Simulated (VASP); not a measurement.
# Ti3O7 in VASP: single point with PBEsol

Aim: the single point of Ti3O7 with PBEsol.

All numbers are computed with VASP 6.6.1; they aren't measurements. Logs are shortened: lines on timing, memory, paths and dates and some standing lists are left out, and cuts for length are marked.

### 1 The cell of the first run

The cell holds a slab with vacuum, 10 atoms: a = 2.939 Å, b = 4.591 Å, c = 25.387 Å, α = 90.00°, β = 90.00°, γ = 90.00°.

### 2 Single point, PBEsol, collinear spin

Input file INCAR:

```
SYSTEM = Ti3O7
PREC     = Accurate       ! precision mode
ENCUT    = 520            ! plane-wave cutoff, eV
EDIFF    = 1E-6           ! SCF threshold, eV
ISMEAR   = 0              ! smearing method
SIGMA    = 0.05           ! smearing width, eV
LREAL    = .FALSE.        ! projectors in reciprocal space
LASPH    = .TRUE.         ! aspherical terms in the spheres
NELM     = 150            ! most SCF steps
ALGO     = Normal         ! electronic algorithm
ISIF     = 2              ! what is computed and relaxed
LWAVE    = .FALSE.        ! write WAVECAR
LCHARG   = .FALSE.        ! write CHGCAR
ISPIN    = 2              ! spin polarisation
MAGMOM   = 0 0 0 0 0 0 2 0 0 0 ! initial moments
LORBIT   = 11             ! projections on sites
LMAXMIX  = 4              ! l up to which the mixer works
LDIPOL   = .TRUE.       
IDIPOL   = 3            
DIPOL    = 0.5 0.5 0.475
GGA      = PS             ! functional
NBANDS   = 54             ! bands
KPAR     = 4
```

Input file KPOINTS:

```
regular mesh
0
G
  9 6 1
  0 0 0
```

Input file POSCAR:

```
Ti3O7
1.0
    2.9389940238      0.0000000000      0.0000000000
    0.0000000000      4.5912476139      0.0000000000
    0.0000000000      0.0000000000     25.3869879129
O Ti
7 3
Direct
    0.5000000000      0.1955612559      0.3348171917
    0.5000000000      0.8044387441      0.4055518651
    0.0000000000      0.3044387441      0.4252424054
    0.0000000000      0.6955330164      0.4955645959
    0.5000000000      0.1947030094      0.5159369696
    0.5000000000      0.7418754309      0.5816819735
    0.5000000000      1.0186465043      0.6078207722
    0.0000000000      0.0000000000      0.3701845285
    0.5000000000      0.4999801885      0.4604311051
    0.0000000000     -0.0064830919      0.5515276001
```

Potentials or basis: VASP PAW PBE potentials, release 64 (O, Ti_sv).

Started as:

```
cat potpaw_PBE.64/O/POTCAR potpaw_PBE.64/Ti_sv/POTCAR > POTCAR
mpirun -np 4 vasp_std > vasp.out
```

OUTCAR:

```text
SYSTEM = Ti3O7
   PREC = Accurate
   ENCUT = 520
   EDIFF = 1E-6
   ISMEAR = 0
   LREAL = .FALSE.
   LASPH = .TRUE.
   NELM = 150
   ISIF = 2
   ISPIN = 2
   LORBIT = 11
   GGA = PS

 ion  position               nearest neighbor table
   1  0.500  0.196  0.335-   8 1.94   8 1.94
   2  0.500  0.804  0.406-   8 1.94   8 1.94   9 1.97
   3  0.000  0.304  0.425-   9 1.94   9 1.94   8 1.98
   4  0.000  0.696  0.496-   9 1.94   9 1.94  10 1.97
   5  0.500  0.195  0.516-  10 1.96  10 1.96   9 1.99
   6  0.500  0.742  0.582-   7 1.43  10 2.02  10 2.02
   7  0.500  0.019  0.608-   6 1.43  10 2.05  10 2.05
   8  0.000  0.000  0.370-   2 1.94   2 1.94   1 1.94   1 1.94   3 1.98
   9  0.500  0.500  0.460-   4 1.94   4 1.94   3 1.94   3 1.94   2 1.97   5 1.99
  10  0.000  0.994  0.552-   5 1.96   5 1.96   4 1.97   6 2.02   6 2.02   7 2.05   7 2.05

  LATTYP: Found a simple orthorhombic cell.
 ALAT       =     2.9389940238
 B/A-ratio  =     1.5621833786
 C/A-ratio  =     8.6379855513

  Lattice vectors:

 A1 = (   2.9389940238,   0.0000000000,   0.0000000000)
 A2 = (   0.0000000000,   4.5912476139,   0.0000000000)
 A3 = (   0.0000000000,   0.0000000000,  25.3869879129)

Analysis of symmetry for initial positions (statically):
=====================================================================
 Subroutine PRICEL returns:
 Original cell was already a primitive cell.

 Routine SETGRP: Setting up the symmetry group for a
 simple orthorhombic supercell.

 Subroutine GETGRP returns: Found  2 space group operations
 (whereof  2 operations were pure point group operations)
 out of a pool of  8 trial point group operations.

The static configuration has the point symmetry C_1h.

Analysis of symmetry for dynamics (positions and initial velocities):
=====================================================================
 Subroutine PRICEL returns:
 Original cell was already a primitive cell.

 Routine SETGRP: Setting up the symmetry group for a
 simple orthorhombic supercell.

 Subroutine GETGRP returns: Found  2 space group operations
 (whereof  2 operations were pure point group operations)
 out of a pool of  8 trial point group operations.

The dynamic configuration has the point symmetry C_1h.

Analysis of structural, dynamic, and magnetic symmetry:
=====================================================================
 Subroutine PRICEL returns:
 Original cell was already a primitive cell.

 Routine SETGRP: Setting up the symmetry group for a
 simple orthorhombic supercell.

 Subroutine GETGRP returns: Found  2 space group operations
 (whereof  2 operations were pure point group operations)
 out of a pool of  8 trial point group operations.

The overall configuration has the point symmetry C_1h.

 Subroutine INISYM returns: Found  2 space group operations
 (whereof  2 operations are pure point group operations),
 and found     1 'primitive' translations

----------------------------------------------------------------------------------------

                                     Primitive cell

  volume of cell :     342.5631

  direct lattice vectors                    reciprocal lattice vectors
     2.938994024  0.000000000  0.000000000     0.340252478  0.000000000  0.000000000
     0.000000000  4.591247614  0.000000000     0.000000000  0.217805722  0.000000000
     0.000000000  0.000000000 25.386987913     0.000000000  0.000000000  0.039390258

  length of vectors
     2.938994024  4.591247614 25.386987913     0.340252478  0.217805722  0.039390258

  position of ions in fractional coordinates (direct lattice)
     0.500000000  0.195561256  0.334817192
     0.500000000  0.804438744  0.405551865
     0.000000000  0.304438744  0.425242405
     0.000000000  0.695533016  0.495564596
     0.500000000  0.194703009  0.515936970
     0.500000000  0.741875431  0.581681973
     0.500000000  0.018646504  0.607820772
     0.000000000  0.000000000  0.370184528
     0.500000000  0.499980188  0.460431105
     0.000000000  0.993516908  0.551527600

  ion indices of the primitive-cell ions
   primitive index   ion index
                 1           1
                 2           2
                 3           3
                 4           4
                 5           5
                 6           6
                 7           7
                 8           8
                 9           9
                10          10

[... 32 lines left out ...]
  0.444444  0.000000  0.000000      2.000000
  0.000000  0.166667  0.000000      2.000000
[... 12 lines left out ...]
  0.333333  0.500000  0.000000      2.000000
  0.444444  0.500000  0.000000      2.000000
   k-points           NKPTS =     20   k-points in BZ     NKDIM =     20   number of bands    NBANDS=     54
   number of dos      NEDOS =    301   number of ions     NIONS =     10
   total plane-waves  NPLWV = 165888
   dimension x,y,z NGX =    24 NGY =   36 NGZ =  192
   dimension x,y,z NGXF=    48 NGYF=   72 NGZF=  384
   ions per type =               7   3
   NGX,Y,Z   is equivalent  to a cutoff of  13.58, 13.04, 12.57 a.u.
   NGXF,Y,Z  is equivalent  to a cutoff of  27.15, 26.07, 25.15 a.u.
 SYSTEM =  Ti3O7
   PREC   = accura    normal or accurate (medium, high low for compatibility)
   ISTART =      0    job   : 0-new  1-cont  2-samecut
   ICHARG =      2    charge: 1-file 2-atom 10-const
   ISPIN  =      2    spin polarized calculation?
   LNONCOLLINEAR =      F non collinear calculations
   LSORBIT =      F    spin-orbit coupling
   LASPH  =      T    aspherical Exc in radial PAW
   ENCUT  =  520.0 eV  38.22 Ry    6.18 a.u.   5.46  8.54 47.20*2*pi/ulx,y,z
   NELM   =    150;   NELMIN=  2; NELMDL= -5     # of ELM steps
   EDIFF  = 0.1E-05   stopping-criterion for ELM
   LREAL  =      F    real-space projection
   EDIFFG = 0.1E-04   stopping-criterion for IOM
   NSW    =      0    number of steps for IOM
   IBRION =     -1    ionic relax: 0-MD 1-quasi-New 2-CG
   NFREE  =      0    steps in history (QN), initial steepest desc. (CG)
   ISIF   =      2    stress and relaxation
   ISYM   =      2    0-nonsym 1-usesym 2-fastsym
   POTIM  = 0.5000    time-step for ionic-motion
   TEBEG  =    0.0;   TEEND  =   0.0 temperature during run
   PSTRESS=    0.0 pullay stress
   NELECT =      78.0000    total number of electrons
   NUPDOWN=      -1.0000    fix difference up-down
   EMIN   =  10.00;   EMAX   =-10.00  energy-range for DOS
   EFERMI =   0.00;   METHOD = LEGACY
   ISMEAR =     0;   SIGMA  =   0.05  broadening in eV -4-tet -1-fermi 0-gaus
   EFERMI_NEDOS =   21; number of points for ismear=-14 and -15
   IALGO  =     38    algorithm
   IMIX   =      4    mixing-type and parameters
     AMIX     =   0.40;   BMIX     =  1.00
     AMIX_MAG =   1.60;   BMIX_MAG =  1.00
  volume/ion in A,a.u.               =      34.26       231.17
  Fermi-wavevector in a.u.,A,eV,Ry     =   0.999677  1.889115 13.597026  0.999353
  Thomas-Fermi vector in A             =   2.131983
   LORBIT       =     11    0 simple, 1 ext, 2 COOP (PROOUT), +10 PAW based schemes
   GGA     = PS    functional components
   LHFCALC =     F    Hartree Fock is set to
   AEXX    =    0.0000 exact exchange contribution
   IVDW    =     0    specifies the selected vdW correction
   LEPSILON=     F    determine dielectric tensor
   LRPA    =     F    only Hartree local field effects (RPA)
 spin polarized calculation
 Gauss-broadening in eV      SIGMA  =   0.05
  energy-cutoff  :      520.00
  volume of cell :      342.56
 maximum number of plane-waves:      9278
 NGX is ok and might be reduce to    24

 dipolmoment           0.000000      0.000000     -0.000218 electrons x Angstroem

 number of electron      77.9999996 magnetization       0.0000171

 dipolmoment           0.000000      0.000000      0.008146 electrons x Angstroem

 Free energy of the ion-electron system (eV)
  ---------------------------------------------------
  ext. energy  EPLUGINS =         0.00000000
  ---------------------------------------------------
  free energy    TOTEN  =       -87.00720275 eV

  energy without entropy =      -87.00720275  energy(sigma->0) =      -87.00720275

 E-fermi :  -3.5604     XC(G=0):  -4.0005

 val. band max:       -3.9191869610   @ k =   0.1111   0.0000   0.0000
 cond. band min:      -1.8451207076   @ k =   0.0000   0.5000   0.0000
 fundamental gap:      2.0740662534
 Fermi energy:        -3.5604155543

 spin component 1

 k-point     1 :       0.0000    0.0000    0.0000
  band No.  band energies     occupation
      1     -60.4320      1.00000
      2     -60.3903      1.00000
      3     -60.1824      1.00000
      4     -36.9397      1.00000
      5     -36.8373      1.00000
      6     -36.7301      1.00000
[... 1069 lines left out ...]
     50       1.1063      0.00000
     51       1.2703      0.00000
 Fermi energy:        -3.5604155543

 spin component 2

 k-point     1 :       0.0000    0.0000    0.0000
  band No.  band energies     occupation
      1     -60.4320      1.00000
      2     -60.3903      1.00000
      3     -60.1824      1.00000
      4     -36.9397      1.00000
      5     -36.8373      1.00000
      6     -36.7301      1.00000
[... 1069 lines left out ...]
     50       1.1063      0.00000
     51       1.2703      0.00000
 [bands above 51 left out]

------------------------ aborting loop because EDIFF is reached ----------------------------------------

 vacuum level on the upper side and lower side of the slab       (xc-potential included)         0.054        -0.053

  FORCE on cell =-STRESS in cart. coord.  units (eV):
  Direction    XX          YY          ZZ          XY          YZ          ZX
  --------------------------------------------------------------------------------------
  -------------------------------------------------------------------------------------
  Total       -5.4427973     -1.9713149     -1.1322618      0.0000000      0.5140839      0.0000000
  in kB      -25.4561165     -9.2198954     -5.2956204      0.0000000      2.4043848      0.0000000
  external PRESSURE =     -13.3238775 kB  Pullay stress =       0.0000000 kB

 VOLUME and BASIS-vectors are now :
 -----------------------------------------------------------------------------
  energy-cutoff  :      520.00
  volume of cell :      342.56
      direct lattice vectors                 reciprocal lattice vectors
     2.938994024  0.000000000  0.000000000     0.340252478  0.000000000  0.000000000
     0.000000000  4.591247614  0.000000000     0.000000000  0.217805722  0.000000000
     0.000000000  0.000000000 25.386987913     0.000000000  0.000000000  0.039390258

 POSITION                                       TOTAL-FORCE (eV/Angst)
 -----------------------------------------------------------------------------------
      1.46950      0.89787      8.50000         0.000000     -2.221102      0.966945
      1.46950      3.69338     10.29574         0.000000     -1.122832     -0.080937
      0.00000      1.39775     10.79562         0.000000     -0.487138     -0.394758
      0.00000      3.19336     12.58089         0.000000      0.018369      0.015079
      1.46950      0.89393     13.09809         0.000000      0.012000     -0.022102
      1.46950      3.40613     14.76715         0.000000     -0.354796     -0.117645
      1.46950      0.08561     15.43074         0.000000      0.294634      0.219337
      0.00000      0.00000      9.39787         0.000000      3.807454     -0.563211
      1.46950      2.29553     11.68896         0.000000      0.005793      0.003246
      0.00000      4.56148     14.00162         0.000000      0.047617     -0.025954
 -----------------------------------------------------------------------------------
    total drift:                                0.000000     -0.000667      0.000735

  FREE ENERGIE OF THE ION-ELECTRON SYSTEM (eV)
  ---------------------------------------------------
  free  energy   TOTEN  =       -87.0072027502 eV

  energy  without entropy=      -87.0072027502  energy(sigma->0) =      -87.00720275

 vacuum level on the upper side and lower side of the slab         3.658         3.549

 total charge

# of ion       s       p       d       tot
------------------------------------------
    1        1.578   3.354   0.000   4.933
    2        1.568   3.488   0.000   5.056
    3        1.566   3.481   0.000   5.046
    4        1.566   3.488   0.000   5.054
    5        1.565   3.481   0.000   5.047
    6        1.601   3.323   0.000   4.924
    7        1.601   3.307   0.000   4.907
    8        2.206   6.260   1.772  10.238
    9        2.229   6.313   1.741  10.283
   10        2.196   6.261   1.829  10.287
--------------------------------------------------
tot         17.676  42.757   5.343  65.776

 magnetization (x)

# of ion       s       p       d       tot
------------------------------------------
    1       -0.000  -0.000   0.000  -0.000
    2        0.000  -0.000   0.000  -0.000
    3       -0.000  -0.000   0.000  -0.000
    4       -0.000  -0.000   0.000  -0.000
    5       -0.000   0.000   0.000   0.000
    6        0.000   0.000   0.000   0.000
    7       -0.000  -0.000   0.000  -0.000
    8        0.000   0.000   0.000   0.000
    9       -0.000   0.000   0.000   0.000
   10        0.000  -0.000   0.000   0.000
--------------------------------------------------
tot          0.000  -0.000   0.000  -0.000
```

Wall time 20 min (4 MPI ranks of Oxide Virtual Turin-like, shared host); peak memory 0.85 GiB.

What came out:

* Free energy: -87.0072 eV
* Largest force: 3.849 eV/Å
* Band gap on the k mesh: 2.07 eV (least direct gap 2.15 eV)
* Net moment: 0.00 μB per cell
* Valence electrons inside the program's atomic spheres: O 4.93, 5.06, 5.05, 4.92, 4.91 (each value once); Ti 10.24, 10.28, 10.29

Forces in eV/Å, atoms in the order of the input:
```
O    0.000 -2.221  0.967
O    0.000 -1.123 -0.081
O    0.000 -0.487 -0.395
O    0.000  0.018  0.015
O    0.000  0.012 -0.022
O    0.000 -0.355 -0.118
O    0.000  0.295  0.219
Ti   0.000  3.807 -0.563
Ti   0.000  0.006  0.003
Ti   0.000  0.048 -0.026
```

Levels at points of the mesh, in eV from the valence-band top:
Spin up:
```csv
k point,band 35,band 36,band 37,band 38,band 39,band 40,band 41,band 42,band 43,band 44
"(0.00, 0.00, 0.00)",-0.79,-0.61,-0.31,-0.27,-0.01,2.14,2.35,2.79,2.87,2.93
"(0.00, 0.50, 0.00)",-0.78,-0.59,-0.56,-0.48,-0.21,2.07,2.29,2.88,2.93,2.96
```
Spin down:
```
           k point  band 35  band 36  band 37  band 38  band 39  band 40  band 41  band 42  band 43  band 44
(0.00, 0.00, 0.00)    -0.79    -0.61    -0.31    -0.27    -0.01     2.14     2.35     2.79     2.87     2.93
(0.00, 0.50, 0.00)    -0.78    -0.59    -0.56    -0.48    -0.21     2.07     2.29     2.88     2.93     2.96
```

Caveat: the PAW data sets were made with another functional, which shifts forces and pressure a little.
